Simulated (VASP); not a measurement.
Crystal: Ba2C.

```
C Ba
1.0
     0.00000    3.51669    3.51669
     3.51669    0.00000    3.51669
     3.51669    3.51669    0.00000
C Ba
1 2
Direct
  0.00000 0.00000 0.00000
  0.25000 0.25000 0.25000
  0.75000 0.75000 0.75000
```

```yaml
Program: VASP 6.6.1
Task: relaxation of cell and atoms
Functional: PBEsol
Potentials_or_basis: VASP PAW PBE potentials, release 64 (C, Ba_sv)
Cutoff: 600 eV
k_mesh: 6 × 6 × 6
Occupations: fermi-dirac, width 0.02 eV
Spin: no spin polarisation
```

At the start: pressure -1.0 GPa; volume 28.99 Å³/atom.

**Question.** How do energy, volume and symmetry change on relaxing?

**Answer.** Over 3 steps the energy falls by 2.7 meV/atom and the volume is 28.19 Å³/atom (-2.8 %); space group Fm-3m (No. 225, to 0.1 Å) before and after.

The path:
| step | energy change (eV) | largest force (eV/Å) | pressure (GPa) | volume (Å³) |
| --- | --- | --- | --- | --- |
| 1 | 0.0000 | 0.0000 | -1.03 | 86.98 |
| 2 | -0.0080 | 0.0000 | -0.04 | 84.65 |
| 3 | -0.0080 | 0.0000 | 0.00 | 84.56 |

Final structure:
```xyz
3
Lattice="0.0000 3.4838 3.4838 3.4838 0.0000 3.4838 3.4838 3.4838 0.0000" Properties=species:S:1:pos:R:3 pbc="T T T"
C     0.0000    0.0000    0.0000
Ba    1.7419    1.7419    1.7419
Ba    5.2257    5.2257    5.2257
```

Caveat: the structure was generated, so it needn't be the stable form of Ba2C; the PAW data sets were made with another functional, which shifts forces and pressure a little.

Run time: the PBEsol cell relaxation behind this (3 atoms in its input) took 2.2 min of wall time on one MPI rank of Intel Xeon (Emerald Rapids). Launch command: `mpirun -np 1 vasp_std > vasp.out`. The host was shared with other jobs.
